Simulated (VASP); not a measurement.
# TaNbO in VASP: further runs

Runs on TaNbO. Level: PBE. Tasks: single point.

All numbers are computed with VASP 6.6.1; they aren't measurements. Logs are shortened: lines on timing, memory, paths and dates and some standing lists are left out, and cuts for length are marked.

**1. The cell of the first run**

It takes space group Pmmm (No. 47, orthorhombic). The conventional cell has a = 2.802 Å, b = 3.376 Å, c = 4.354 Å, α = 90.00°, β = 90.00°, γ = 90.00°. Within 2.9 Å of Ta (site symmetry mmm) lie 2 O at 2.18 Å and 2 Ta at 2.80 Å. Within 2.9 Å of Nb (site symmetry mmm) lie 4 O at 2.19 Å and 2 Nb at 2.80 Å. Within 2.9 Å of O (site symmetry mmm) lie 2 Ta at 2.18 Å and 4 Nb at 2.19 Å and 2 O at 2.80 Å.

**2. Single point, PBE**

Contents of INCAR:

```
SYSTEM = TaNbO
ALGO = Normal
EDIFF = 1E-7
ENCUT = 520
GGA = PE
ISIF = 2
ISMEAR = 0
LASPH = .True.
LCHARG = .True.
LELF = .True.
LREAL = .False.
LVHAR = .True.
LWAVE = .False.
NBANDS = 22
NELM = 60
PREC = Accurate
SIGMA = 0.1
```

Contents of KPOINTS:

```
k-points
0
Gamma
  16 14 10
  0 0 0
```

Contents of POSCAR:

```
TaNbO
1.0
    2.8017642700      0.0000000000      0.0000000000
    0.0000000000      3.3757836377      0.0000000000
    0.0000000000      0.0000000000      4.3542517330
Ta Nb O
1 1 1
Direct
    0.0000000000      0.0000000000      0.0000000000
    0.5000000000      0.5000000000      0.5000000000
    0.0000000000      0.0000000000      0.5000000000
```

Potentials or basis: VASP PAW PBE potentials, release 64 (Ta_pv, Nb_sv, O).

Launch:

```bash
$ cat potpaw_PBE.64/Ta_pv/POTCAR potpaw_PBE.64/Nb_sv/POTCAR potpaw_PBE.64/O/POTCAR > POTCAR
$ mpirun -np 1 vasp_std > vasp.out
```

OUTCAR:

```text
SYSTEM = TaNbO
   EDIFF = 1E-7
   ENCUT = 520
   GGA = PE
   ISIF = 2
   ISMEAR = 0
   LASPH = .True.
   LREAL = .False.
   NELM = 60
   PREC = Accurate

 ion  position               nearest neighbor table
   1  0.000  0.000  0.000-   3 2.18   3 2.18   2 3.09   2 3.09   2 3.09   2 3.09   2 3.09   2 3.09
                             2 3.09   2 3.09
   2  0.500  0.500  0.500-   3 2.19   3 2.19   3 2.19   3 2.19   1 3.09   1 3.09   1 3.09   1 3.09
                             1 3.09   1 3.09   1 3.09   1 3.09
   3  0.000  0.000  0.500-   1 2.18   1 2.18   2 2.19   2 2.19   2 2.19   2 2.19

  LATTYP: Found a simple orthorhombic cell.
 ALAT       =     2.8017642700
 B/A-ratio  =     1.2048778243
 C/A-ratio  =     1.5541106651

  Lattice vectors:

 A1 = (   2.8017642700,   0.0000000000,   0.0000000000)
 A2 = (   0.0000000000,   3.3757836377,   0.0000000000)
 A3 = (   0.0000000000,   0.0000000000,   4.3542517330)

Analysis of symmetry for initial positions (statically):
=====================================================================
 Subroutine PRICEL returns:
 Original cell was already a primitive cell.

 Routine SETGRP: Setting up the symmetry group for a
 simple orthorhombic supercell.

 Subroutine GETGRP returns: Found  8 space group operations
 (whereof  8 operations were pure point group operations)
 out of a pool of  8 trial point group operations.

The static configuration has the point symmetry D_2h.

Analysis of symmetry for dynamics (positions and initial velocities):
=====================================================================
 Subroutine PRICEL returns:
 Original cell was already a primitive cell.

 Routine SETGRP: Setting up the symmetry group for a
 simple orthorhombic supercell.

 Subroutine GETGRP returns: Found  8 space group operations
 (whereof  8 operations were pure point group operations)
 out of a pool of  8 trial point group operations.

The dynamic configuration has the point symmetry D_2h.

 Subroutine INISYM returns: Found  8 space group operations
 (whereof  8 operations are pure point group operations),
 and found     1 'primitive' translations

----------------------------------------------------------------------------------------

                                     Primitive cell

  volume of cell :      41.1832

  direct lattice vectors                    reciprocal lattice vectors
     2.801764270  0.000000000  0.000000000     0.356917964  0.000000000  0.000000000
     0.000000000  3.375783638  0.000000000     0.000000000  0.296227516  0.000000000
     0.000000000  0.000000000  4.354251733     0.000000000  0.000000000  0.229660585

  length of vectors
     2.801764270  3.375783638  4.354251733     0.356917964  0.296227516  0.229660585

  position of ions in fractional coordinates (direct lattice)
     0.000000000  0.000000000  0.000000000
     0.500000000  0.500000000  0.500000000
     0.000000000  0.000000000  0.500000000

  ion indices of the primitive-cell ions
   primitive index   ion index
                 1           1
                 2           2
                 3           3

----------------------------------------------------------------------------------------

 KPOINTS: k-points

Automatic generation of k-mesh.
 Grid dimensions read from file:
 generate k-points for:   16   14   10

 Generating k-lattice:

  Cartesian coordinates                     Fractional coordinates (reciprocal lattice)
     0.022307373  0.000000000  0.000000000     0.062500000  0.000000000  0.000000000
     0.000000000  0.021159108  0.000000000     0.000000000  0.071428571  0.000000000
     0.000000000  0.000000000  0.022966058     0.000000000  0.000000000  0.100000000

  Length of vectors
     0.022307373  0.021159108  0.022966058

  Shift w.r.t. Gamma in fractional coordinates (k-lattice)
     0.000000000  0.000000000  0.000000000

 Subroutine IBZKPT returns following result:
 ===========================================

 Found    432 irreducible k-points:

 Following reciprocal coordinates:
            Coordinates               Weight
  0.000000  0.000000  0.000000      1.000000
  0.062500  0.000000  0.000000      2.000000
  0.125000  0.000000  0.000000      2.000000
  0.187500  0.000000  0.000000      2.000000
  0.250000  0.000000  0.000000      2.000000
  0.312500  0.000000  0.000000      2.000000
[... 16 lines left out ...]
  0.250000  0.142857  0.000000      4.000000
  0.312500  0.142857  0.000000      4.000000
 [... further k-points ...]
   k-points           NKPTS =    432   k-points in BZ     NKDIM =    432   number of bands    NBANDS=     22
   number of dos      NEDOS =    301   number of ions     NIONS =      3
   total plane-waves  NPLWV =  21504
   dimension x,y,z NGX =    24 NGY =   28 NGZ =   32
   dimension x,y,z NGXF=    48 NGYF=   56 NGZF=   64
   ions per type =               1   1   1
   NGX,Y,Z   is equivalent  to a cutoff of  14.24, 13.79, 12.22 a.u.
   NGXF,Y,Z  is equivalent  to a cutoff of  28.48, 27.58, 24.44 a.u.
 SYSTEM =  TaNbO
   PREC   = accura    normal or accurate (medium, high low for compatibility)
   ISTART =      0    job   : 0-new  1-cont  2-samecut
   ICHARG =      2    charge: 1-file 2-atom 10-const
   ISPIN  =      1    spin polarized calculation?
   LNONCOLLINEAR =      F non collinear calculations
   LSORBIT =      F    spin-orbit coupling
   LASPH  =      T    aspherical Exc in radial PAW
   ENCUT  =  520.0 eV  38.22 Ry    6.18 a.u.   5.21  6.28  8.10*2*pi/ulx,y,z
   NELM   =     60;   NELMIN=  2; NELMDL= -5     # of ELM steps
   EDIFF  = 0.1E-06   stopping-criterion for ELM
   LREAL  =      F    real-space projection
   EDIFFG = 0.1E-05   stopping-criterion for IOM
   NSW    =      0    number of steps for IOM
   IBRION =     -1    ionic relax: 0-MD 1-quasi-New 2-CG
   NFREE  =      0    steps in history (QN), initial steepest desc. (CG)
   ISIF   =      2    stress and relaxation
   ISYM   =      2    0-nonsym 1-usesym 2-fastsym
   POTIM  = 0.5000    time-step for ionic-motion
   TEBEG  =    0.0;   TEEND  =   0.0 temperature during run
   PSTRESS=    0.0 pullay stress
   NELECT =      30.0000    total number of electrons
   NUPDOWN=      -1.0000    fix difference up-down
   EMIN   =  10.00;   EMAX   =-10.00  energy-range for DOS
   EFERMI =   0.00;   METHOD = LEGACY
   ISMEAR =     0;   SIGMA  =   0.10  broadening in eV -4-tet -1-fermi 0-gaus
   EFERMI_NEDOS =   21; number of points for ismear=-14 and -15
   IALGO  =     38    algorithm
   IMIX   =      4    mixing-type and parameters
     AMIX     =   0.40;   BMIX     =  1.00
     AMIX_MAG =   1.60;   BMIX_MAG =  1.00
  volume/ion in A,a.u.               =      13.73        92.64
  Fermi-wavevector in a.u.,A,eV,Ry     =   1.473020  2.783604 29.521761  2.169788
  Thomas-Fermi vector in A             =   2.587964
   LORBIT       =      0    0 simple, 1 ext, 2 COOP (PROOUT), +10 PAW based schemes
   GGA     = PE    functional components
   LHFCALC =     F    Hartree Fock is set to
   AEXX    =    0.0000 exact exchange contribution
   IVDW    =     0    specifies the selected vdW correction
   LEPSILON=     F    determine dielectric tensor
   LRPA    =     F    only Hartree local field effects (RPA)
 non-spin polarized calculation
 Gauss-broadening in eV      SIGMA  =   0.10
  energy-cutoff  :      520.00
  volume of cell :       41.18
 maximum number of plane-waves:      1128
 NGX is ok and might be reduce to    24
   NGX = 11   NGY = 13   NGZ = 17

 number of electron      30.0000002 magnetization

 Free energy of the ion-electron system (eV)
  ---------------------------------------------------
  ext. energy  EPLUGINS =         0.00000000
  ---------------------------------------------------
  free energy    TOTEN  =       -30.24713880 eV

  energy without entropy =      -30.23989165  energy(sigma->0) =      -30.24351523

 E-fermi :   9.5898     XC(G=0): -12.7190

 val. band max:        9.5884380729   @ k =   0.1875   0.3571   0.4000
 cond. band min:       9.5900147156   @ k =   0.2500   0.0000   0.2000
 fundamental gap:      0.0015766428
 Fermi energy:         9.5897663648

 k-point     1 :       0.0000    0.0000    0.0000
  band No.  band energies     occupation
      1     -46.0119      2.00000
      2     -25.6228      2.00000
      3     -25.1069      2.00000
      4     -24.6094      2.00000
      5     -22.2350      2.00000
      6     -21.8182      2.00000
[... 14 lines left out ...]
     21      13.9927      0.00000
     22      14.2377      0.00000

 k-point     2 :       0.0625    0.0000    0.0000
  band No.  band energies     occupation
      1     -46.0066      2.00000
      2     -25.6175      2.00000
      3     -25.1028      2.00000
      4     -24.6471      2.00000
      5     -22.2284      2.00000
      6     -21.8148      2.00000
[... 14 lines left out ...]
     21      13.6664      0.00000
     22      13.9301      0.00000

 k-point     3 :       0.1250    0.0000    0.0000
  band No.  band energies     occupation
      1     -45.9912      2.00000
      2     -25.6024      2.00000
      3     -25.0911      2.00000
      4     -24.7532      2.00000
      5     -22.2093      2.00000
      6     -21.8486      2.00000
[... 14 lines left out ...]
     21      13.1534      0.00000
     22      13.7435      0.00000

 k-point     4 :       0.1875    0.0000    0.0000
  band No.  band energies     occupation
      1     -45.9682      2.00000
      2     -25.5797      2.00000
      3     -25.0734      2.00000
      4     -24.9092      2.00000
      5     -22.1806      2.00000
      6     -22.0751      2.00000
[... 14 lines left out ...]
     21      13.0549      0.00000
     22      13.4344      0.00000

 k-point     5 :       0.2500    0.0000    0.0000
  band No.  band energies     occupation
      1     -45.9409      2.00000
      2     -25.5528      2.00000
      3     -25.0888      2.00000
      4     -25.0525      2.00000
      5     -22.3320      2.00000
      6     -22.1465      2.00000
[... 14 lines left out ...]
     21      13.0105      0.00000
     22      13.5240      0.00000

 k-point     6 :       0.3125    0.0000    0.0000
  band No.  band energies     occupation
      1     -45.9133      2.00000
      2     -25.5256      2.00000
      3     -25.2639      2.00000
      4     -25.0316      2.00000
      5     -22.5788      2.00000
      6     -22.1120      2.00000
[... 14 lines left out ...]
     21      13.2808      0.00000
     22      14.1273      0.00000

 k-point     7 :       0.3750    0.0000    0.0000
  band No.  band energies     occupation
      1     -45.8898      2.00000
      2     -25.5025      2.00000
      3     -25.4092      2.00000
      4     -25.0137      2.00000
      5     -22.7810      2.00000
      6     -22.0826      2.00000
[... 324 lines left out ...]
      6     -21.8191      2.00000
[... 14 lines left out ...]
     21      13.6096      0.00000
     22      13.9984      0.00000

 k-point    21 :       0.1250    0.1429    0.0000
  band No.  band energies     occupation
      1     -45.9875      2.00000
      2     -25.5945      2.00000
      3     -25.1193      2.00000
      4     -24.7511      2.00000
      5     -22.3044      2.00000
      6     -21.8342      2.00000
[... 14 lines left out ...]
     21      13.6763      0.00000
     22      14.0033      0.00000

 k-point    22 :       0.1875    0.1429    0.0000
  band No.  band energies     occupation
      1     -45.9645      2.00000
      2     -25.5727      2.00000
      3     -25.1021      2.00000
      4     -24.9074      2.00000
      5     -22.2737      2.00000
      6     -22.0489      2.00000
[... 14 lines left out ...]
     21      13.8281      0.00000
     22      14.0235      0.00000

 k-point    23 :       0.2500    0.1429    0.0000
  band No.  band energies     occupation
      1     -45.9373      2.00000
      2     -25.5468      2.00000
      3     -25.0879      2.00000
      4     -25.0813      2.00000
      5     -22.3281      2.00000
      6     -22.2017      2.00000
[... 14 lines left out ...]
     21      13.5085      0.00000
     22      14.3380      0.00000

 k-point    24 :       0.3125    0.1429    0.0000
  band No.  band energies     occupation
      1     -45.9098      2.00000
      2     -25.5208      2.00000
      3     -25.2628      2.00000
      4     -25.0616      2.00000
      5     -22.5546      2.00000
      6     -22.1727      2.00000
[... 14 lines left out ...]
     21      13.0843      0.00000
     22      14.5734      0.00000

 [... further k-points ...]

------------------------ aborting loop because EDIFF is reached ----------------------------------------

  FORCE on cell =-STRESS in cart. coord.  units (eV):
  Direction    XX          YY          ZZ          XY          YZ          ZX
  --------------------------------------------------------------------------------------
  -------------------------------------------------------------------------------------
  Total       -0.0449752     -0.0662894      0.0654435     -0.0000000      0.0000000      0.0000000
  in kB       -1.7497033     -2.5789027      2.5459941     -0.0000000      0.0000000      0.0000000
  external PRESSURE =      -0.5942040 kB  Pullay stress =       0.0000000 kB

 VOLUME and BASIS-vectors are now :
 -----------------------------------------------------------------------------
  energy-cutoff  :      520.00
  volume of cell :       41.18
      direct lattice vectors                 reciprocal lattice vectors
     2.801764270  0.000000000  0.000000000     0.356917964  0.000000000  0.000000000
     0.000000000  3.375783638  0.000000000     0.000000000  0.296227516  0.000000000
     0.000000000  0.000000000  4.354251733     0.000000000  0.000000000  0.229660585

 POSITION                                       TOTAL-FORCE (eV/Angst)
 -----------------------------------------------------------------------------------
      0.00000      0.00000      0.00000         0.000000      0.000000      0.000000
      1.40088      1.68789      2.17713         0.000000      0.000000      0.000000
      0.00000      0.00000      2.17713         0.000000      0.000000      0.000000
 -----------------------------------------------------------------------------------
    total drift:                                0.000000      0.000000     -0.000000

  FREE ENERGIE OF THE ION-ELECTRON SYSTEM (eV)
  ---------------------------------------------------
  free  energy   TOTEN  =       -30.2471388013 eV

  energy  without entropy=      -30.2398916517  energy(sigma->0) =      -30.24351523
```

Wall time 4.9 min (1 thread of Intel Xeon Platinum 8259CL at 2.50GHz (Skylake/Cascade Lake), shared host); peak memory 0.5 GiB.

What came out:

| Quantity | Value |
| --- | --- |
| Free energy | -30.2471 eV |
| Pressure | -0.1 GPa |
| Band gap on the k mesh | zero (band 15 reaches 11.34 eV, above the bottom of band 16 at 8.94 eV) |

Stress tensor (GPa, compression positive):
```
-0.17  0.00  0.00
 0.00 -0.26  0.00
 0.00  0.00  0.25
```

Caveat: spin-orbit coupling is left out, which moves the levels of the heavy elements.

**3. Single point, PBE**

Contents of INCAR:

```
PREC     = Accurate       # precision mode
ENCUT    = 520            # plane-wave cutoff, eV
EDIFF    = 1E-6           # SCF threshold, eV
ISMEAR   = 0              # smearing method
SIGMA    = 0.1            # smearing width, eV
LREAL    = F              # projectors in reciprocal space
LASPH    = T              # aspherical terms in the spheres
NELM     = 100            # most SCF steps
ALGO     = Normal         # electronic algorithm
ISIF     = 2              # what is computed and relaxed
LWAVE    = F              # write WAVECAR
LCHARG   = T              # write CHGCAR
GGA      = PE             # functional
LELF     = T              # ELF
LVHAR    = T            
NBANDS   = 22             # bands
```

Contents of KPOINTS:

```
Automatic mesh
0
Gamma
  6 6 4
```

Contents of POSCAR:

```
TaNbO
1.0
    2.7718701132      0.0088800349      0.1345713016
   -0.0185601500      3.4081344362      0.1503795386
   -0.2106123700     -0.2080807959      4.3383524357
Ta Nb O
1 1 1
Direct
    0.0000000000      0.0000000000      0.0000000000
    0.5000000000      0.5000000000      0.5000000000
    0.0000000000      0.0000000000      0.5000000000
```

Potentials or basis: VASP PAW PBE potentials, release 64 (Ta_pv, Nb_sv, O).

Launch:

```bash
$ cat potpaw_PBE.64/Ta_pv/POTCAR potpaw_PBE.64/Nb_sv/POTCAR potpaw_PBE.64/O/POTCAR > POTCAR
$ mpirun -np 1 vasp_std > vasp.out
```

It took 46 s on 1 thread of Intel Xeon 6975P-C, shared host; peak memory 0.21 GiB.

The run converged. Its results:

```yaml
Free_energy: -30.2531 eV
Pressure: 0.1 GPa
Band_gap_on_the_k_mesh: zero (band 15 reaches 11.12 eV, above the bottom of band 16 at 8.96 eV)
```

Stress tensor (GPa, compression positive):
```
-0.12  0.01 -0.02
 0.01 -0.14  0.18
-0.02  0.18  0.47
```

Levels at points of the mesh, in eV from the Fermi level:
| k point | band 11 | band 12 | band 13 | band 14 | band 15 | band 16 | band 17 | band 18 | band 19 | band 20 |
| --- | --- | --- | --- | --- | --- | --- | --- | --- | --- | --- |
| (0.00, 0.00, 0.00) | -6.36 | -5.50 | -4.19 | -2.15 | -1.34 | 0.97 | 1.58 | 1.89 | 2.28 | 4.43 |
| (0.50, 0.00, 0.00) | -7.08 | -2.40 | -1.89 | -1.40 | -0.59 | -0.35 | 0.82 | 1.15 | 3.24 | 4.01 |
| (0.00, 0.50, 0.00) | -6.86 | -3.62 | -2.78 | -1.73 | -1.00 | 0.84 | 2.36 | 2.57 | 2.89 | 2.94 |
| (0.50, 0.50, 0.00) | -6.38 | -4.06 | -4.01 | -3.98 | 1.44 | 2.22 | 3.46 | 3.78 | 3.95 | 4.19 |
| (0.00, 0.00, 0.50) | -5.73 | -4.83 | -3.49 | -2.22 | -0.41 | -0.36 | 1.66 | 1.84 | 2.05 | 2.21 |
| (0.50, 0.00, 0.50) | -9.10 | -3.18 | -1.80 | -1.75 | 1.02 | 2.51 | 2.74 | 3.29 | 3.70 | 4.42 |
| (0.00, 0.50, 0.50) | -7.07 | -3.74 | -2.20 | -1.00 | -0.59 | 1.12 | 1.53 | 3.83 | 4.58 | 4.63 |
| (0.50, 0.50, 0.50) | -6.97 | -2.80 | -2.76 | -1.60 | -0.19 | 0.82 | 1.25 | 1.68 | 2.88 | 4.24 |

Caveat: the k points lie up to 0.38 Å⁻¹ apart; spin-orbit coupling is left out, which moves the levels of the heavy elements.
